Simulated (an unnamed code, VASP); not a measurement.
## N: VASP beside the unnamed code

File INCAR:

```
SYSTEM = N
PREC = Accurate ; ENCUT = 520
EDIFF = 1E-6 ; ISMEAR = 0
SIGMA = 0.15 ; LREAL = .False.
LASPH = .True. ; NELM = 80
ALGO = Normal ; ISIF = 2
LWAVE = .False. ; LCHARG = .False.
NBANDS = 12
```

KPOINTS

```
regular mesh
0
Gamma
  15 15 8
  0 0 0
```

Contents of POSCAR:

```
N
1.0
    3.3386815177      0.0000000000      0.0000000000
   -1.6693407588      2.8913830094      0.0000000000
    0.0000000000      0.0000000000      6.3612000000
N
2
Direct
    0.3333333333      0.6666666667      0.2500000000
    0.6666666667      0.3333333333      0.7500000000
```

Input for the unnamed code:

```yaml
crystal:
  lattice:
    - [3.3386815177, 0.0, 0.0]
    - [-1.6693407588, 2.8913830094, 0.0]
    - [0.0, 0.0, 6.3612]
  atoms:
    - { symbol: "N", position: [0.3333333333, 0.6666666667, 0.25] }
    - { symbol: "N", position: [0.6666666667, 0.3333333333, 0.75] }
basis:
  ecutwfc: 420
kpoints:
  mp_grid: { grid: [15, 15, 8] }
hamiltonian:
  xc: lda
scf:
  occupations: { method: gaussian, width: 0.15 }
output:
  forces: true
  stress: true
  eigenvalues: true
```

Change from the starting cell: strain -0.080 along x and y, +0.080 along z, atoms carried along.

Alike in both runs: task single point; functional LDA; k mesh 15 × 15 × 8; occupations gaussian, width 0.15 eV; no spin polarisation.

```csv
,VASP,unnamed code
version,VASP 6.6.1,unnamed code
potentials or method,"VASP PAW LDA potentials, release 64 (N)","scalar-relativistic, plane waves, PAW"
plane-wave cutoff (eV),520,420
valence electrons in the cell,10,10
```

VASP gave:

- gap on the k mesh at the Fermi level (eV): none
- pressure (GPa): -10.5
- traceless stress, the component that is largest in VASP (GPa): 3.53

Problem. What did the unnamed code give for the same quantities?

Solution. gap on the k mesh at the Fermi level (eV): none; pressure (GPa): -10.4; traceless stress, the component that is largest in VASP (GPa): 3.53.

LDA's correlation is that of Perdew and Zunger in VASP and of Perdew and Wang (1992) in the unnamed code. A gap of «none» marks a metal or a gap that the smearing closes.
